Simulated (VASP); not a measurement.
# W in VASP: single point with PBE+D3(BJ)

Aim: the single point of W with PBE+D3(BJ).

Everything below comes from runs of VASP 6.6.1. Logs are shortened: lines on timing, memory, paths and dates and some standing lists are left out, and cuts for length are marked.

## (1) The cell of the first run

The cell holds a molecule in a box, 1 atom: a = 15.000 Å, b = 15.500 Å, c = 16.000 Å, α = 90.00°, β = 90.00°, γ = 90.00°.

## (2) Single point, PBE+D3(BJ), collinear spin

Contents of INCAR:

```
  PREC = Accurate
  ENCUT = 400
  EDIFF = 1E-6
  ISMEAR = 0
  SIGMA = 0.005
  LREAL = False
  LASPH = True
  NELM = 200
  ALGO = Normal
  ISIF = 2
  LWAVE = False
  LCHARG = False
  ISPIN = 2
  MAGMOM = 4
  LORBIT = 11
  LMAXMIX = 4
  GGA = PE
  IVDW = 12
  ISYM = 0
  NBANDS = 17
  GGA_COMPAT = False
  NELMDL = -8
```

Contents of KPOINTS:

```
regular mesh
0
Gamma
  1 1 1
```

Contents of POSCAR:

```
W
1.0
   15.0000000000      0.0000000000      0.0000000000
    0.0000000000     15.5000000000      0.0000000000
    0.0000000000      0.0000000000     16.0000000000
W
1
Direct
    0.5000000000      0.5000000000      0.5000000000
```

Potentials or basis: VASP PAW PBE potentials, release 64 (W_sv).

Launch:

```
> cat potpaw_PBE.64/W_sv/POTCAR > POTCAR
> mpirun -np 1 vasp_gam > vasp.out
```

OUTCAR:

```text
PREC = Accurate
   ENCUT = 400
   EDIFF = 1E-6
   ISMEAR = 0
   LREAL = False
   LASPH = True
   NELM = 200
   ISIF = 2
   ISPIN = 2
   LORBIT = 11
   GGA = PE
   IVDW = 12
   ISYM = 0
   NELMDL = -8
 IVDW          = 12

 ion  position               nearest neighbor table
   1  0.500  0.500  0.500-

IMPORTANT INFORMATION: All symmetrisations will be switched off!
NOSYMM: (Re-)initialisation of all symmetry stuff for point group C_1.

----------------------------------------------------------------------------------------

                                     Primitive cell

  volume of cell :    3720.0000

  direct lattice vectors                    reciprocal lattice vectors
    15.000000000  0.000000000  0.000000000     0.066666667  0.000000000  0.000000000
     0.000000000 15.500000000  0.000000000     0.000000000  0.064516129  0.000000000
     0.000000000  0.000000000 16.000000000     0.000000000  0.000000000  0.062500000

  length of vectors
    15.000000000 15.500000000 16.000000000     0.066666667  0.064516129  0.062500000

  position of ions in fractional coordinates (direct lattice)
     0.500000000  0.500000000  0.500000000

  ion indices of the primitive-cell ions
   primitive index   ion index
                 1           1

----------------------------------------------------------------------------------------

 KPOINTS: regular mesh

Automatic generation of k-mesh.
 Grid dimensions read from file:
 generate k-points for:    1    1    1

 Generating k-lattice:

  Cartesian coordinates                     Fractional coordinates (reciprocal lattice)
     0.066666667  0.000000000  0.000000000     1.000000000  0.000000000  0.000000000
     0.000000000  0.064516129  0.000000000     0.000000000  1.000000000  0.000000000
     0.000000000  0.000000000  0.062500000     0.000000000  0.000000000  1.000000000

  Length of vectors
     0.066666667  0.064516129  0.062500000

  Shift w.r.t. Gamma in fractional coordinates (k-lattice)
     0.000000000  0.000000000  0.000000000

 Subroutine IBZKPT returns following result:
 ===========================================

 Found      1 irreducible k-points:

 Following reciprocal coordinates:
            Coordinates               Weight
  0.000000  0.000000  0.000000      1.000000
   k-points           NKPTS =      1   k-points in BZ     NKDIM =      1   number of bands    NBANDS=     17
   number of dos      NEDOS =    301   number of ions     NIONS =      1
   total plane-waves  NPLWV = ******
   dimension x,y,z NGX =    98 NGY =  108 NGZ =  108
   dimension x,y,z NGXF=   196 NGYF=  216 NGZF=  216
   ions per type =               1
   NGX,Y,Z   is equivalent  to a cutoff of  10.86, 11.58, 11.22 a.u.
   NGXF,Y,Z  is equivalent  to a cutoff of  21.72, 23.17, 22.44 a.u.
 SYSTEM =  unknown system
   PREC   = accura    normal or accurate (medium, high low for compatibility)
   ISTART =      0    job   : 0-new  1-cont  2-samecut
   ICHARG =      2    charge: 1-file 2-atom 10-const
   ISPIN  =      2    spin polarized calculation?
   LNONCOLLINEAR =      F non collinear calculations
   LSORBIT =      F    spin-orbit coupling
   LASPH  =      T    aspherical Exc in radial PAW
   ENCUT  =  400.0 eV  29.40 Ry    5.42 a.u.  24.46 25.28 26.09*2*pi/ulx,y,z
   NELM   =    200;   NELMIN=  2; NELMDL= -8     # of ELM steps
   EDIFF  = 0.1E-05   stopping-criterion for ELM
   LREAL  =      F    real-space projection
   EDIFFG = 0.1E-04   stopping-criterion for IOM
   NSW    =      0    number of steps for IOM
   IBRION =     -1    ionic relax: 0-MD 1-quasi-New 2-CG
   NFREE  =      0    steps in history (QN), initial steepest desc. (CG)
   ISIF   =      2    stress and relaxation
   ISYM   =      0    0-nonsym 1-usesym 2-fastsym
   POTIM  = 0.5000    time-step for ionic-motion
   TEBEG  =    0.0;   TEEND  =   0.0 temperature during run
   PSTRESS=    0.0 pullay stress
   NELECT =      14.0000    total number of electrons
   NUPDOWN=      -1.0000    fix difference up-down
   EMIN   =  10.00;   EMAX   =-10.00  energy-range for DOS
   EFERMI =   0.00;   METHOD = LEGACY
   ISMEAR =     0;   SIGMA  =   0.01  broadening in eV -4-tet -1-fermi 0-gaus
   EFERMI_NEDOS =   21; number of points for ismear=-14 and -15
   IALGO  =     38    algorithm
   IMIX   =      4    mixing-type and parameters
     AMIX     =   0.40;   BMIX     =  1.00
     AMIX_MAG =   1.60;   BMIX_MAG =  1.00
  volume/ion in A,a.u.               =    3720.00     25103.80
  Fermi-wavevector in a.u.,A,eV,Ry     =   0.254646  0.481211  0.882263  0.064844
  Thomas-Fermi vector in A             =   1.076024
   LORBIT       =     11    0 simple, 1 ext, 2 COOP (PROOUT), +10 PAW based schemes
   GGA     = PE    functional components
   LHFCALC =     F    Hartree Fock is set to
   AEXX    =    0.0000 exact exchange contribution
   IVDW    =    12    specifies the selected vdW correction
   LEPSILON=     F    determine dielectric tensor
   LRPA    =     F    only Hartree local field effects (RPA)
 spin polarized calculation
 Gauss-broadening in eV      SIGMA  =   0.01
  energy-cutoff  :      400.00
  volume of cell :     3720.00
 maximum number of plane-waves:     33758
 NGX is ok and might be reduce to    98

 number of electron      14.0000000 magnetization       6.0000218

 Free energy of the ion-electron system (eV)
  ---------------------------------------------------
  ext. energy  EPLUGINS =         0.00000000
  ---------------------------------------------------
  free energy    TOTEN  =        -4.57115039 eV

  energy without entropy =       -4.57115039  energy(sigma->0) =       -4.57115039

 E-fermi :  -3.9425     XC(G=0):  -0.2367

 val. band max:       -4.0230380535   @ k =   0.0000   0.0000   0.0000
 cond. band min:      -2.4739049719   @ k =   0.0000   0.0000   0.0000
 fundamental gap:      1.5491330816
 Fermi energy:        -3.9424761605

 spin component 1

 k-point     1 :       0.0000    0.0000    0.0000
  band No.  band energies     occupation
      1     -77.0708      1.00000
      2     -41.6513      1.00000
      3     -41.6513      1.00000
      4     -41.6513      1.00000
      5      -5.7180      1.00000
      6      -4.0230      1.00000
[... 9 lines left out ...]
     16       0.5035      0.00000
     17       0.5391      0.00000
 Fermi energy:        -3.9424761605

 spin component 2

 k-point     1 :       0.0000    0.0000    0.0000
  band No.  band energies     occupation
      1     -75.3392      1.00000
      2     -39.2741      1.00000
      3     -39.2741      1.00000
      4     -39.2741      1.00000
      5      -2.4739      0.00000
      6      -0.7105      0.00000
[... 9 lines left out ...]
     16       0.7112      0.00000
     17       0.8773      0.00000

------------------------ aborting loop because EDIFF is reached ----------------------------------------

 Edisp (eV)   -0.00017

 E8    (eV) :    -0.0000

  FORCE on cell =-STRESS in cart. coord.  units (eV):
  Direction    XX          YY          ZZ          XY          YZ          ZX
  --------------------------------------------------------------------------------------
  -------------------------------------------------------------------------------------
  Total      -0.00914    -0.00963    -0.01081    -0.00000    -0.00000     0.00000
  in kB      -0.00394    -0.00415    -0.00466    -0.00000    -0.00000     0.00000
  external pressure =       -0.00 kB  Pullay stress =        0.00 kB

 VOLUME and BASIS-vectors are now :
 -----------------------------------------------------------------------------
  energy-cutoff  :      400.00
  volume of cell :     3720.00
      direct lattice vectors                 reciprocal lattice vectors
    15.000000000  0.000000000  0.000000000     0.066666667  0.000000000  0.000000000
     0.000000000 15.500000000  0.000000000     0.000000000  0.064516129  0.000000000
     0.000000000  0.000000000 16.000000000     0.000000000  0.000000000  0.062500000

 POSITION                                       TOTAL-FORCE (eV/Angst)
 -----------------------------------------------------------------------------------
      7.50000      7.75000      8.00000        -0.000000     -0.000000      0.000000
 -----------------------------------------------------------------------------------
    total drift:                               -0.000000     -0.000000      0.000000

  FREE ENERGIE OF THE ION-ELECTRON SYSTEM (eV)
  ---------------------------------------------------
  free  energy   TOTEN  =        -4.5713154504 eV

  energy  without entropy=       -4.5713154504  energy(sigma->0) =       -4.57131545

 total charge

# of ion       s       p       d       tot
------------------------------------------
    1        2.306   5.928   3.621  11.855

 magnetization (x)

# of ion       s       p       d       tot
------------------------------------------
    1        0.311   0.005   3.621   3.937
```

Wall time 10 min (1 thread of Intel Xeon 8481C, shared host); peak memory 2.4 GiB.

Results:

* Free energy: -4.5713 eV
* Gap between the frontier levels: 1.55 eV
* Net moment: 6.00 μB per cell
* Site moments: W +3.94 μB
* Valence electrons inside the program's atomic spheres: W 11.86
* Dispersion energy per atom: 0.000 eV

Caveat: spin-orbit coupling is left out, which moves the levels of the heavy elements.
